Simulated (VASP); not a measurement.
Si: single point with PBEsol

Si:

```xyz
8
Lattice="-3.3894 3.3894 3.0776 3.3894 -3.3894 3.0776 3.3894 3.3894 -3.0776" Properties=species:S:1:pos:R:3 pbc="T T T"
Si    0.6941    0.6941    0.6303
Si   -0.6941    2.6953    0.6303
Si    0.6941   -0.6941    2.4473
Si    2.6953    0.6941   -0.6303
Si    2.6953    2.6953    2.4473
Si    0.6941    4.0836   -0.6303
Si   -0.6941    0.6941    3.7079
Si    4.0836   -0.6941    0.6303
```

```
Program                : VASP 6.6.1
Task                   : single point
Functional             : PBEsol
Potentials or basis    : VASP PAW PBE potentials, release 64 (Si)
Cutoff                 : 520 eV
k mesh                 : 10 × 10 × 10
Occupations            : gaussian, width 0.15 eV
Spin                   : no spin polarisation
Dipole correction      : no
Further INCAR settings : ALGO = Normal; EDIFF = 1e-06; NBANDS = 26
```

| Quantity | Value |
| --- | --- |
| Pressure | 2.1 GPa |
| Largest force | 0.728 eV/Å |
| Band gap on the k mesh | zero (bands 16 and 17 overlap by 0.42 eV) |

Forces in eV/Å, atoms in the order of the input:
```
Si  -0.097  0.633 -0.347
Si   0.097 -0.633 -0.347
Si  -0.097 -0.633  0.347
Si   0.097  0.633  0.347
Si   0.097 -0.633  0.347
Si  -0.097  0.633  0.347
Si   0.097  0.633 -0.347
Si  -0.097 -0.633 -0.347
```

Stress tensor (GPa, compression positive):
```
-2.52  0.00  0.00
 0.00 -1.85  0.00
 0.00  0.00 10.82
```

Levels at points of the mesh, in eV from the Fermi level:
```
           k point  band 13  band 14  band 15  band 16  band 17  band 18  band 19  band 20
(0.00, 0.00, 0.00)    -4.04    -1.83    -1.78     0.01     1.00     1.11     3.21     3.51
(0.50, 0.00, 0.00)    -1.93    -1.93    -1.64    -1.64     0.78     0.78     1.85     1.85
(0.50, 0.00, 0.50)    -1.81    -1.81    -1.15    -1.15     0.03     0.03     2.05     2.05
(0.50, 0.50, 0.00)    -2.19    -2.19    -1.09    -1.09     0.30     0.30     1.78     1.78
(0.50, 0.50, 0.50)    -2.56    -0.59    -0.11     0.16     0.69     2.13     2.56     2.73
```

Wall time 8.8 min on 1 thread of Intel(R) Xeon(R) Platinum 8175M CPU @ 2.50GHz (Skylake/Cascade Lake) (shared host), peak memory 0.54 GiB.

Caveat: the stress differs along the axes, from -3 to 11 GPa; semilocal functionals underestimate gaps, and a narrow one can read as zero; the PAW data sets were made with another functional, which shifts forces and pressure a little.
